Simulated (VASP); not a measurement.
# Fe (P6_3/mmc) in VASP: further runs

Fe is run at these levels: PBE; tasks: single point.

Program: VASP 6.6.1. These are calculated values, not measurements. Logs are shortened: lines on timing, memory, paths and dates and some standing lists are left out, and cuts for length are marked.

## 1. The cell of the first run

It takes space group P6_3/mmc (No. 194, hexagonal). Conventional cell: a = 2.361 Å, b = 2.361 Å, c = 3.842 Å, α = 90.00°, β = 90.00°, γ = 120.00°. Within 3.1 Å of Fe (site symmetry -6m2) lie 12 Fe at 2.36 Å.

This isn't the form of Fe at room conditions, which is bcc.

## 2. Single point, PBE (equal xx and yy strain of -3 %)

Contents of INCAR:

```
PREC = Accurate
ENCUT = 600
EDIFF = 1E-6
ISMEAR = -1
SIGMA = 0.08
LREAL = F
LASPH = T
NELM = 120
ALGO = Normal
ISIF = 2
LWAVE = F
LCHARG = F
GGA = PE
NBANDS = 15
GGA_COMPAT = F
```

Contents of KPOINTS:

```
Automatic mesh
0
Gamma
  17 17 10
```

Contents of POSCAR:

```
Fe
1.0
    2.3611328578      0.0000000000      0.0000000000
   -1.1805664289      2.0448010365      0.0000000000
    0.0000000000      0.0000000000      3.8419344700
Fe
2
Direct
    0.3333333333      0.6666666667      0.2500000000
    0.6666666667      0.3333333333      0.7500000000
```

Potentials or basis: VASP PAW PBE potentials, release 64 (Fe).

On the command line:

```sh
$ cat potpaw_PBE.64/Fe/POTCAR > POTCAR
$ mpirun -np 1 vasp_std > vasp.out
```

OUTCAR:

```text
PREC = Accurate
   ENCUT = 600
   EDIFF = 1E-6
   ISMEAR = -1
   LREAL = F
   LASPH = T
   NELM = 120
   ISIF = 2
   GGA = PE

 ion  position               nearest neighbor table
   1  0.333  0.667  0.250-   2 2.36   2 2.36   2 2.36   2 2.36   2 2.36   2 2.36
   2  0.667  0.333  0.750-   1 2.36   1 2.36   1 2.36   1 2.36   1 2.36   1 2.36

  LATTYP: Found a hexagonal cell.
 ALAT       =     2.3611328578
 C/A-ratio  =     1.6271572594

  Lattice vectors:

 A1 = (   2.3611328578,   0.0000000000,   0.0000000000)
 A2 = (  -1.1805664289,   2.0448010365,   0.0000000000)
 A3 = (   0.0000000000,   0.0000000000,   3.8419344700)

Analysis of symmetry for initial positions (statically):
=====================================================================
 Subroutine PRICEL returns:
 Original cell was already a primitive cell.

 Routine SETGRP: Setting up the symmetry group for a
 hexagonal supercell.

 Subroutine GETGRP returns: Found 24 space group operations
 (whereof 12 operations were pure point group operations)
 out of a pool of 24 trial point group operations.

The static configuration has the point symmetry D_3d.
 The point group associated with its full space group is D_6h.

Analysis of symmetry for dynamics (positions and initial velocities):
=====================================================================
 Subroutine PRICEL returns:
 Original cell was already a primitive cell.

 Routine SETGRP: Setting up the symmetry group for a
 hexagonal supercell.

 Subroutine GETGRP returns: Found 24 space group operations
 (whereof 12 operations were pure point group operations)
 out of a pool of 24 trial point group operations.

The dynamic configuration has the point symmetry D_3d.
 The point group associated with its full space group is D_6h.

 Subroutine INISYM returns: Found 24 space group operations
 (whereof 12 operations are pure point group operations),
 and found     1 'primitive' translations

----------------------------------------------------------------------------------------

                                     Primitive cell

  volume of cell :      18.5490

  direct lattice vectors                    reciprocal lattice vectors
     2.361132858  0.000000000  0.000000000     0.423525511  0.244522568  0.000000000
    -1.180566429  2.044801037  0.000000000     0.000000000  0.489045136  0.000000000
     0.000000000  0.000000000  3.841934470     0.000000000  0.000000000  0.260285543

  length of vectors
     2.361132858  2.361132858  3.841934470     0.489045136  0.489045136  0.260285543

  position of ions in fractional coordinates (direct lattice)
     0.333333333  0.666666667  0.250000000
[... 91 lines left out ...]
   EMIN   =  10.00;   EMAX   =-10.00  energy-range for DOS
   EFERMI =   0.00;   METHOD = LEGACY
   ISMEAR =    -1;   SIGMA  =   0.08  broadening in eV -4-tet -1-fermi 0-gaus
   EFERMI_NEDOS =   21; number of points for ismear=-14 and -15
   IALGO  =     38    algorithm
   IMIX   =      4    mixing-type and parameters
     AMIX     =   0.40;   BMIX     =  1.00
     AMIX_MAG =   1.60;   BMIX_MAG =  1.00
  volume/ion in A,a.u.               =       9.27        62.59
  Fermi-wavevector in a.u.,A,eV,Ry     =   1.558384  2.944918 33.042554  2.428559
  Thomas-Fermi vector in A             =   2.661896
   LORBIT       =      0    0 simple, 1 ext, 2 COOP (PROOUT), +10 PAW based schemes
   GGA     = PE    functional components
   LHFCALC =     F    Hartree Fock is set to
   AEXX    =    0.0000 exact exchange contribution
   IVDW    =     0    specifies the selected vdW correction
   LEPSILON=     F    determine dielectric tensor
   LRPA    =     F    only Hartree local field effects (RPA)
 non-spin polarized calculation
  energy-cutoff  :      600.00
  volume of cell :       18.55
 maximum number of plane-waves:       640
 NGX is ok and might be reduce to    20
   NGX =  9   NGY =  9   NGZ = 15

 number of electron      16.0000001 magnetization

 Free energy of the ion-electron system (eV)
  ---------------------------------------------------
  ext. energy  EPLUGINS =         0.00000000
  ---------------------------------------------------
  free energy    TOTEN  =       -16.14368256 eV

  energy without entropy =      -16.09362562  energy(sigma->0) =      -16.11865409

 E-fermi :   8.0323     XC(G=0): -14.3521

 val. band max:        8.0270642933   @ k =   0.2941   0.0588   0.0000
 cond. band min:       8.0385668260   @ k =   0.2941  -0.0000   0.2000
 fundamental gap:      0.0115025327
 Fermi energy:         8.0323377882

 k-point     1 :       0.0000    0.0000    0.0000
  band No.  band energies     occupation
      1      -1.4362      2.00000
      2       2.5074      2.00000
      3       6.0763      2.00000
      4       6.1557      2.00000
      5       6.1557      2.00000
      6       6.6430      2.00000
      7       6.6430      2.00000
      8       7.2237      1.99992
      9       7.2237      1.99992
     10       8.2255      0.16406
     11       8.8455      0.00008
     12       8.8455      0.00008
     13      17.3829      0.00000
     14      31.0903      0.00000
[... 401 lines left out ...]
      2       3.9990      2.00000
      3       4.1979      2.00000
      4       4.4667      2.00000
      5       5.9270      2.00000
      6       6.2088      2.00000
      7       6.8072      2.00000
      8       7.3452      1.99963
      9       8.2309      0.15418
     10       8.8317      0.00009
     11       9.0135      0.00001
     12      15.8023      0.00000
     13      17.8157      0.00000
     14      22.7921      0.00000
     15      23.7299      0.00000

 [... further k-points ...]

------------------------ aborting loop because EDIFF is reached ----------------------------------------

  FORCE on cell =-STRESS in cart. coord.  units (eV):
  Direction    XX          YY          ZZ          XY          YZ          ZX
  --------------------------------------------------------------------------------------
  -------------------------------------------------------------------------------------
  Total        4.4740377      4.4740377      2.6612130      0.0000000      0.0000000     -0.0000000
  in kB      386.4459767    386.4459767    229.8628442      0.0000000      0.0000000     -0.0000000
  external PRESSURE =     334.2515992 kB  Pullay stress =       0.0000000 kB

 VOLUME and BASIS-vectors are now :
 -----------------------------------------------------------------------------
  energy-cutoff  :      600.00
  volume of cell :       18.55
      direct lattice vectors                 reciprocal lattice vectors
     2.361132858  0.000000000  0.000000000     0.423525511  0.244522568  0.000000000
    -1.180566429  2.044801037  0.000000000     0.000000000  0.489045136  0.000000000
     0.000000000  0.000000000  3.841934470     0.000000000  0.000000000  0.260285543

 POSITION                                       TOTAL-FORCE (eV/Angst)
 -----------------------------------------------------------------------------------
     -0.00000      1.36320      0.96048         0.000000     -0.000000      0.000000
      1.18057      0.68160      2.88145        -0.000000      0.000000      0.000000
 -----------------------------------------------------------------------------------
    total drift:                                0.000000     -0.000000     -0.000000

  FREE ENERGIE OF THE ION-ELECTRON SYSTEM (eV)
  ---------------------------------------------------
  free  energy   TOTEN  =       -16.1436825619 eV

  energy  without entropy=      -16.0936256210  energy(sigma->0) =      -16.11865409
```

OSZICAR:

```text
N       E                     dE             d eps       ncg     rms          rms(c)
DAV:   1     0.816601130791E+02    0.81660E+02   -0.80033E+03  6084   0.164E+03
DAV:   2    -0.169499153182E+02   -0.98610E+02   -0.87935E+02  5940   0.258E+02
DAV:   3    -0.191081164095E+02   -0.21582E+01   -0.20698E+01  7249   0.550E+01
DAV:   4    -0.191211280960E+02   -0.13012E-01   -0.13010E-01  7032   0.362E+00
DAV:   5    -0.191212919836E+02   -0.16389E-03   -0.16389E-03  7382   0.404E-01    0.192E+01
DAV:   6    -0.163096656860E+02    0.28116E+01   -0.10006E+01  6640   0.701E+01    0.156E+00
DAV:   7    -0.161860191848E+02    0.12365E+00   -0.51402E-01  7368   0.141E+01    0.128E+00
DAV:   8    -0.161532613101E+02    0.32758E-01   -0.39841E-03  9094   0.921E-01    0.557E-01
DAV:   9    -0.161437274302E+02    0.95339E-02   -0.18003E-03  8775   0.497E-01    0.742E-02
DAV:  10    -0.161436848341E+02    0.42596E-04   -0.11696E-04  7763   0.183E-01    0.290E-02
DAV:  11    -0.161436806763E+02    0.41578E-05   -0.61423E-06  7776   0.562E-02    0.551E-03
DAV:  12    -0.161436820502E+02   -0.13739E-05   -0.29660E-07  3926   0.688E-03    0.248E-03
DAV:  13    -0.161436825619E+02   -0.51163E-06   -0.40959E-08  3502   0.298E-03
   1 F= -.16143683E+02 E0= -.16118654E+02  d E =-.500569E-01
```

stdout:

```text
POSCAR found type information on POSCAR Fe
 POSCAR found :  1 types and       2 ions
 scaLAPACK will be used
 LDA part: xc-table for (Slater+PW92), standard interpolation
 POSCAR, INCAR and KPOINTS ok, starting setup
 FFT: planning ... GRIDC
 FFT: planning ... GRID_SOFT
 FFT: planning ... GRID
 WAVECAR not read
 entering main loop
```

It took 32 s on 1 thread of AMD EPYC 9R45 (Zen 5), shared host; peak memory 0.15 GiB.

What came out:

```yaml
Free_energy: -16.1437 eV
Pressure: 33.4 GPa
Band_gap_on_the_k_mesh: zero (bands 8 and 9 overlap by 2.11 eV)
```

Caveat: the cell differs from its parent crystal (equal xx and yy strain of -3 %); the cell stands under pressure; the run has no spin polarisation. Spin polarisation is off, so any magnetic state and its effect on volume and gap are missing.

## 3. Single point, PBE (zz strain of -3 %)

Contents of INCAR:

```
  ALGO = Normal
  EDIFF = 1E-6
  ENCUT = 600
  GGA = PE
  GGA_COMPAT = F
  ISIF = 2
  ISMEAR = -1
  LASPH = T
  LCHARG = F
  LREAL = F
  LWAVE = F
  NBANDS = 15
  NELM = 120
  PREC = Accurate
  SIGMA = 0.08
```

Contents of KPOINTS:

```
k-points
0
Gamma
  17 17 10
```

Contents of POSCAR:

```
Fe
1.0
    2.4341575853      0.0000000000      0.0000000000
   -1.2170787927      2.1080423057      0.0000000000
    0.0000000000      0.0000000000      3.7266764359
Fe
2
Direct
    0.3333333333      0.6666666667      0.2500000000
    0.6666666667      0.3333333333      0.7500000000
```

Potentials or basis: VASP PAW PBE potentials, release 64 (Fe).

On the command line:

```sh
$ cat potpaw_PBE.64/Fe/POTCAR > POTCAR
$ mpirun -np 1 vasp_std > vasp.out
```

It took 31 s on 1 thread of AMD EPYC 9R45 (Zen 5), shared host; peak memory 0.15 GiB.

Results (log left out):

```yaml
Free_energy: -16.2330 eV
Pressure: 21.6 GPa
Band_gap_on_the_k_mesh: zero (bands 8 and 9 overlap by 1.98 eV)
```

Stress tensor (GPa, compression positive):
```
15.75  0.00  0.00
 0.00 15.75  0.00
 0.00  0.00 33.29
```

Levels at points of the mesh, in eV from the Fermi level:
```tsv
k point	band 6	band 7	band 8	band 9	band 10	band 11
(0.00, 0.00, 0.00)	-1.28	-1.28	-1.10	-1.10	0.78	0.78
(0.00, 0.00, 0.50)	-2.04	-2.04	-2.04	0.37	0.37	0.37
```

Caveat: the cell differs from its parent crystal (zz strain of -3 %); the cell stands under pressure; the run has no spin polarisation. Spin polarisation is off, so any magnetic state and its effect on volume and gap are missing.

## 4. Single point, PBE (zz strain of -2 %)

Contents of INCAR:

```
PREC = Accurate
ENCUT = 600
EDIFF = 1E-6
ISMEAR = -1
SIGMA = 0.08
LREAL = False
LASPH = True
NELM = 120
ALGO = Normal
ISIF = 2
LWAVE = False
LCHARG = False
GGA = PE
NBANDS = 15
GGA_COMPAT = False
```

Contents of KPOINTS:

```
Automatic mesh
0
Gamma
  17 17 10
```

POSCAR, as its differences from that of step 3:

```diff
@@ -4,3 +4,3 @@
    -1.2170787927      2.1080423057      0.0000000000
-    0.0000000000      0.0000000000      3.7266764359
+    0.0000000000      0.0000000000      3.7650957806
 Fe
```

On the command line:

```sh
$ cat potpaw_PBE.64/Fe/POTCAR > POTCAR
$ mpirun -np 1 vasp_std > vasp.out
```

Wall time 31 s (1 thread of AMD EPYC 9R45 (Zen 5), shared host); peak memory 0.15 GiB.

It converged, with:

- Free energy: -16.2690 eV
- Pressure: 17.5 GPa
- Band gap on the k mesh: zero (bands 8 and 9 overlap by 1.92 eV)

Stress tensor (GPa, compression positive):
```
13.54  0.00  0.00
 0.00 13.54  0.00
 0.00  0.00 25.31
```

Levels at points of the mesh, in eV from the Fermi level:
```
           k point  band 4  band 5  band 6  band 7  band 8  band 9  band 10  band 11  band 12  band 13
(0.00, 0.00, 0.00)   -1.81   -1.50   -1.27   -1.27   -1.03   -1.03     0.77     0.77     0.86     9.65
(0.00, 0.00, 0.50)   -2.13   -1.98   -1.98   -1.98   -1.98    0.36     0.36     0.36     0.36    18.34
```

Caveat: the cell differs from its parent crystal (zz strain of -2 %); the cell stands under pressure; the run has no spin polarisation. Spin polarisation is off, so any magnetic state and its effect on volume and gap are missing.

## 5. Single point, PBE (equal xx and yy strain of -1 %)

Contents of INCAR:

```
PREC     = Accurate       # precision mode
ENCUT    = 600            # plane-wave cutoff, eV
EDIFF    = 1E-6           # SCF threshold, eV
ISMEAR   = -1             # smearing method
SIGMA    = 0.08           # smearing width, eV
LREAL    = False          # projectors in reciprocal space
LASPH    = True           # aspherical terms in the spheres
NELM     = 120            # most SCF steps
ALGO     = Normal         # electronic algorithm
ISIF     = 2              # what is computed and relaxed
LWAVE    = False          # write WAVECAR
LCHARG   = True           # write CHGCAR
GGA      = PE             # functional
LELF     = True           # ELF
LVHAR    = True         
NBANDS   = 15             # bands
GGA_COMPAT= False
```

Contents of KPOINTS:

```
regular mesh
0
Gamma
  17 17 10
```

Contents of POSCAR:

```
Fe
1.0
    2.4098160095      0.0000000000      0.0000000000
   -1.2049080047      2.0869618826      0.0000000000
    0.0000000000      0.0000000000      3.8419344700
Fe
2
Direct
    0.3333333333      0.6666666667      0.2500000000
    0.6666666667      0.3333333333      0.7500000000
```

On the command line:

```sh
$ cat potpaw_PBE.64/Fe/POTCAR > POTCAR
$ mpirun -np 1 vasp_std > vasp.out
```

It took 33 s on 1 thread of AMD EPYC 9R45 (Zen 5), shared host; peak memory 0.15 GiB.

It converged, with:

| Quantity | Value |
| --- | --- |
| Free energy | -16.2791 eV |
| Pressure | 17.0 GPa |
| Band gap on the k mesh | zero (bands 8 and 9 overlap by 2.00 eV) |

Stress tensor (GPa, compression positive):
```
18.28  0.00  0.00
 0.00 18.28  0.00
 0.00  0.00 14.55
```

Levels at points of the mesh, in eV from the Fermi level:
| k point | band 6 | band 7 | band 8 | band 9 | band 10 | band 11 |
| --- | --- | --- | --- | --- | --- | --- |
| (0.00, 0.00, 0.00) | -1.29 | -1.29 | -0.87 | -0.87 | 0.45 | 0.76 |
| (0.00, 0.00, 0.50) | -1.89 | -1.89 | -1.89 | 0.34 | 0.34 | 0.34 |

Caveat: the cell differs from its parent crystal (equal xx and yy strain of -1 %); the cell stands under pressure; the run has no spin polarisation.

## 6. Single point, PBE (zz strain of -1 %)

Contents of INCAR:

```
ALGO = Normal ; EDIFF = 1E-6
ENCUT = 600 ; GGA = PE
GGA_COMPAT = False ; ISIF = 2
ISMEAR = -1 ; LASPH = True
LCHARG = False ; LREAL = False
LWAVE = False ; NBANDS = 15
NELM = 120 ; PREC = Accurate
SIGMA = 0.08
```

Contents of KPOINTS:

```
k-points
0
Gamma
  17 17 10
```

Contents of POSCAR:

```
Fe
1.0
    2.4341575853      0.0000000000      0.0000000000
   -1.2170787927      2.1080423057      0.0000000000
    0.0000000000      0.0000000000      3.8035151253
Fe
2
Direct
    0.3333333333      0.6666666667      0.2500000000
    0.6666666667      0.3333333333      0.7500000000
```

Potentials or basis: VASP PAW PBE potentials, release 64 (Fe).

On the command line:

```sh
$ cat potpaw_PBE.64/Fe/POTCAR > POTCAR
$ mpirun -np 1 vasp_std > vasp.out
```

It took 31 s on 1 thread of AMD EPYC 9R45 (Zen 5), shared host; peak memory 0.15 GiB.

Results (log left out):

- Free energy: -16.2956 eV
- Pressure: 13.6 GPa
- Band gap on the k mesh: zero (bands 8 and 9 overlap by 1.90 eV)

Stress tensor (GPa, compression positive):
```
11.53  0.00  0.00
 0.00 11.53  0.00
 0.00  0.00 17.82
```

Levels at points of the mesh, in eV from the Fermi level:
```
           k point  band 5  band 6  band 7  band 8  band 9  band 10  band 11  band 12
(0.00, 0.00, 0.00)   -1.55   -1.26   -1.26   -0.96   -0.96     0.71     0.75     0.75
(0.00, 0.00, 0.50)   -1.92   -1.92   -1.92   -1.92    0.35     0.35     0.35     0.35
```

Caveat: the cell differs from its parent crystal (zz strain of -1 %); the cell stands under pressure; the run has no spin polarisation. Spin polarisation is off, so any magnetic state and its effect on volume and gap are missing.

## 7. Overview

```tsv
cell	gap on the mesh (eV)	pressure (GPa)
a = 2.361, b = 2.361, c = 3.842 Å, angles 90.0, 90.0, 120.0°, 2 atoms	none	33.4
a = 2.434, b = 2.434, c = 3.727 Å, angles 90.0, 90.0, 120.0°, 2 atoms	none	21.6
a = 2.434, b = 2.434, c = 3.765 Å, angles 90.0, 90.0, 120.0°, 2 atoms	none	17.5
a = 2.410, b = 2.410, c = 3.842 Å, angles 90.0, 90.0, 120.0°, 2 atoms	none	17.0
a = 2.434, b = 2.434, c = 3.804 Å, angles 90.0, 90.0, 120.0°, 2 atoms	none	13.6
```

Alike in all rows: task single point; level PBE; potentials or basis VASP PAW PBE potentials, release 64 (Fe); no spin polarisation; k mesh 17 × 17 × 10; cutoff (eV) 600; smearing fermi-dirac 0.08 eV.

Caveats: the cell stands under pressure; the run has no spin polarisation.

Absolute energies hang on the potentials; compare differences alone.
